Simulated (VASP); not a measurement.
# CaPb3 (P1) in VASP: single point with PBE

Aim: the single point of CaPb3 with PBE.

All numbers are computed with VASP 6.6.1; they aren't measurements. Logs are shortened: lines on timing, memory, paths and dates and some standing lists are left out, and cuts for length are marked.

## 1. The cell of the first run

The typed cell holds 4 atoms: a = 4.817 Å, b = 4.830 Å, c = 4.768 Å, α = 90.96°, β = 90.85°, γ = 89.36°.

## 2. Single point, PBE

Input file INCAR:

```
PREC = Accurate ; ENCUT = 400
EDIFF = 1E-6 ; ISMEAR = 1
SIGMA = 0.15 ; LREAL = False
LASPH = True ; NELM = 120
ALGO = Normal ; ISIF = 2
LWAVE = False ; LCHARG = False
GGA = PE ; NBANDS = 34
GGA_COMPAT = False
```

Input file KPOINTS:

```
Automatic mesh
0
Gamma
  3 3 3
```

Input file POSCAR:

```
CaPb3
1.0
    4.8164560000      0.0266800000     -0.0355540000
    0.0266800000      4.8298290000     -0.0399970000
   -0.0355540000     -0.0399970000      4.7679010000
Pb Ca
3 1
Direct
    0.9928017838      0.0171153716      0.9562284616
    0.0047477421      0.5396608676      0.5959791566
    0.4869336916      0.9816265478      0.5402344884
    0.5463579021      0.5471158000      0.9920640549
```

Potentials or basis: VASP PAW PBE potentials, release 64 (Pb_d, Ca_sv).

Started as:

```sh
> cat potpaw_PBE.64/Pb_d/POTCAR potpaw_PBE.64/Ca_sv/POTCAR > POTCAR
> mpirun -np 1 vasp_std > vasp.out
```

OUTCAR:

```text
PREC = Accurate
   ENCUT = 400
   EDIFF = 1E-6
   ISMEAR = 1
   LREAL = False
   LASPH = True
   NELM = 120
   ISIF = 2
   GGA = PE

 ion  position               nearest neighbor table
   1  0.993  0.017  0.956-   2 2.85   2 3.08   3 3.12   3 3.12   4 3.15   4 3.33   4 3.49   3 3.64
                             3 3.73   2 3.85   2 3.93
   2  0.005  0.540  0.596-   1 2.85   4 2.93   1 3.08   3 3.19   4 3.20   3 3.28   3 3.55   4 3.60
                             3 3.70   1 3.85   1 3.93
   3  0.487  0.982  0.540-   4 3.04   1 3.12   1 3.12   2 3.19   2 3.28   4 3.34   4 3.46   2 3.55
                             1 3.64   2 3.70   1 3.73
   4  0.546  0.547  0.992-   2 2.93   3 3.04   1 3.15   2 3.20   1 3.33   3 3.34   3 3.46   1 3.49
                             2 3.60

  LATTYP: Found a triclinic cell.
 ALAT       =     4.7682013163
 B/A-ratio  =     1.4352597328
 C/A-ratio  =     1.7378148772
 COS(alpha) =     0.0001198833
 COS(beta)  =     0.5743469767
 COS(gamma) =     0.7085311065

  Lattice vectors:

 A1 = (   0.0355540000,   0.0399970000,  -4.7679010000)
 A2 = (   0.0622340000,   4.8698260000,  -4.8078980000)
 A3 = (   4.8253300000,  -4.7631520000,  -4.7634580000)

Analysis of symmetry for initial positions (statically):
=====================================================================
 Subroutine PRICEL returns:
 Original cell was already a primitive cell.

 Routine SETGRP: Setting up the symmetry group for a
 triclinic supercell.

 Subroutine GETGRP returns: Found  1 space group operations
 (whereof  1 operations were pure point group operations)
 out of a pool of  2 trial point group operations.

The static configuration has the point symmetry C_1 .

Analysis of symmetry for dynamics (positions and initial velocities):
=====================================================================
 Subroutine PRICEL returns:
 Original cell was already a primitive cell.

 Routine SETGRP: Setting up the symmetry group for a
 triclinic supercell.

 Subroutine GETGRP returns: Found  1 space group operations
 (whereof  1 operations were pure point group operations)
 out of a pool of  2 trial point group operations.

The dynamic configuration has the point symmetry C_1 .

 Subroutine INISYM returns: Found  1 space group operations
 (whereof  1 operations are pure point group operations),
 and found     1 'primitive' translations

----------------------------------------------------------------------------------------

[... 84 lines left out ...]
   NELM   =    120;   NELMIN=  2; NELMDL= -5     # of ELM steps
   EDIFF  = 0.1E-05   stopping-criterion for ELM
   LREAL  =      F    real-space projection
   EDIFFG = 0.1E-04   stopping-criterion for IOM
   NSW    =      0    number of steps for IOM
   IBRION =     -1    ionic relax: 0-MD 1-quasi-New 2-CG
   NFREE  =      0    steps in history (QN), initial steepest desc. (CG)
   ISIF   =      2    stress and relaxation
   ISYM   =      2    0-nonsym 1-usesym 2-fastsym
   POTIM  = 0.5000    time-step for ionic-motion
   TEBEG  =    0.0;   TEEND  =   0.0 temperature during run
   PSTRESS=    0.0 pullay stress
   NELECT =      52.0000    total number of electrons
   NUPDOWN=      -1.0000    fix difference up-down
   EMIN   =  10.00;   EMAX   =-10.00  energy-range for DOS
   EFERMI =   0.00;   METHOD = LEGACY
   ISMEAR =     1;   SIGMA  =   0.15  broadening in eV -4-tet -1-fermi 0-gaus
   EFERMI_NEDOS =   21; number of points for ismear=-14 and -15
   IALGO  =     38    algorithm
   IMIX   =      4    mixing-type and parameters
     AMIX     =   0.40;   BMIX     =  1.00
     AMIX_MAG =   1.60;   BMIX_MAG =  1.00
  volume/ion in A,a.u.               =      27.72       187.09
  Fermi-wavevector in a.u.,A,eV,Ry     =   1.271851  2.403449 22.008839  1.617604
  Thomas-Fermi vector in A             =   2.404761
   LORBIT       =      0    0 simple, 1 ext, 2 COOP (PROOUT), +10 PAW based schemes
   GGA     = PE    functional components
   LHFCALC =     F    Hartree Fock is set to
   AEXX    =    0.0000 exact exchange contribution
   IVDW    =     0    specifies the selected vdW correction
   LEPSILON=     F    determine dielectric tensor
   LRPA    =     F    only Hartree local field effects (RPA)
 non-spin polarized calculation
 Methfessel and Paxton  Order N= 1 SIGMA  =   0.15
  energy-cutoff  :      400.00
  volume of cell :      110.90
 maximum number of plane-waves:      2025
   NGX = 15   NGY = 15   NGZ = 15

 number of electron      51.9999995 magnetization

 Free energy of the ion-electron system (eV)
  ---------------------------------------------------
  ext. energy  EPLUGINS =         0.00000000
  ---------------------------------------------------
  free energy    TOTEN  =       -12.72935766 eV

  energy without entropy =      -12.72802863  energy(sigma->0) =      -12.72891465

 E-fermi :   7.3784     XC(G=0): -10.1626

 val. band max:        7.0508856212   @ k =  -0.3333   0.0000   0.3333
 cond. band min:       7.4065567988   @ k =  -0.0000   0.3333   0.0000
 fundamental gap:      0.3556711775
 Fermi energy:         7.3784081061

 k-point     1 :       0.0000    0.0000    0.0000
  band No.  band energies     occupation
      1     -34.1600      2.00000
      2     -15.2793      2.00000
      3     -15.2393      2.00000
      4     -15.2200      2.00000
      5     -10.3204      2.00000
      6     -10.2205      2.00000
[... 507 lines left out ...]
     33      11.4022      0.00000
     34      11.9980      0.00000

------------------------ aborting loop because EDIFF is reached ----------------------------------------

  FORCE on cell =-STRESS in cart. coord.  units (eV):
  Direction    XX          YY          ZZ          XY          YZ          ZX
  --------------------------------------------------------------------------------------
  -------------------------------------------------------------------------------------
  Total        5.8826581      6.7640679      6.7568850      0.2554537      0.4575459     -0.7748077
  in kB       84.9893846     97.7235050     97.6197305      3.6906540      6.6103697    -11.1939919
  external PRESSURE =      93.4442067 kB  Pullay stress =       0.0000000 kB

 VOLUME and BASIS-vectors are now :
 -----------------------------------------------------------------------------
  energy-cutoff  :      400.00
  volume of cell :      110.90
      direct lattice vectors                 reciprocal lattice vectors
     4.816456000  0.026680000 -0.035554000     0.207639180 -0.001134256  0.001538840
     0.026680000  4.829829000 -0.039997000    -0.001134256  0.207067248  0.001728589
    -0.035554000 -0.039997000  4.767901000     0.001538840  0.001728589  0.209761874

 POSITION                                       TOTAL-FORCE (eV/Angst)
 -----------------------------------------------------------------------------------
      4.74824      0.07091      4.52322         0.487842      1.059791      1.888195
      0.01608      2.58276      2.81982         0.636019     -0.939229     -2.476102
      2.35228      4.73247      2.51921        -0.252036      0.951595     -1.223867
      2.61083      2.61737      4.68875        -0.871825     -1.072156      1.811774
 -----------------------------------------------------------------------------------
    total drift:                               -0.001712      0.000394     -0.000038

  FREE ENERGIE OF THE ION-ELECTRON SYSTEM (eV)
  ---------------------------------------------------
  free  energy   TOTEN  =       -12.7293576580 eV

  energy  without entropy=      -12.7280286254  energy(sigma->0) =      -12.72891465
```

stdout:

```text
POSCAR found type information on POSCAR PbCa
 POSCAR found :  2 types and       4 ions
 scaLAPACK will be used
 LDA part: xc-table for (Slater+PW92), standard interpolation
 POSCAR, INCAR and KPOINTS ok, starting setup
 FFT: planning ... GRIDC
 FFT: planning ... GRID_SOFT
 FFT: planning ... GRID
 WAVECAR not read
 entering main loop
```

Run time: 23 s. Hardware: 1 thread of Intel Xeon 8481C, shared host; peak memory 0.18 GiB.

What came out:

| Quantity | Value |
| --- | --- |
| Free energy | -12.7294 eV |
| Pressure | 9.3 GPa |
| Largest force | 2.724 eV/Å |
| Band gap on the k mesh | zero (bands 26 and 27 overlap by 0.97 eV) |

Forces on the atoms (eV/Å):
```
Pb   0.488  1.060  1.888
Pb   0.636 -0.939 -2.476
Pb  -0.252  0.952 -1.224
Ca  -0.872 -1.072  1.812
```

Stress tensor (GPa, compression positive):
```
 8.50  0.37 -1.12
 0.37  9.77  0.66
-1.12  0.66  9.76
```

Caveat: the k points lie up to 0.44 Å⁻¹ apart, too coarse for converged energies and pressures of a metal; spin-orbit coupling is left out, which moves the levels of the heavy elements; forces of over 1 eV/Å act on the atoms, so gaps and moduli don't describe the material at rest.

The gap in the log of VASP goes by the Fermi energy; the results here count the filled bands.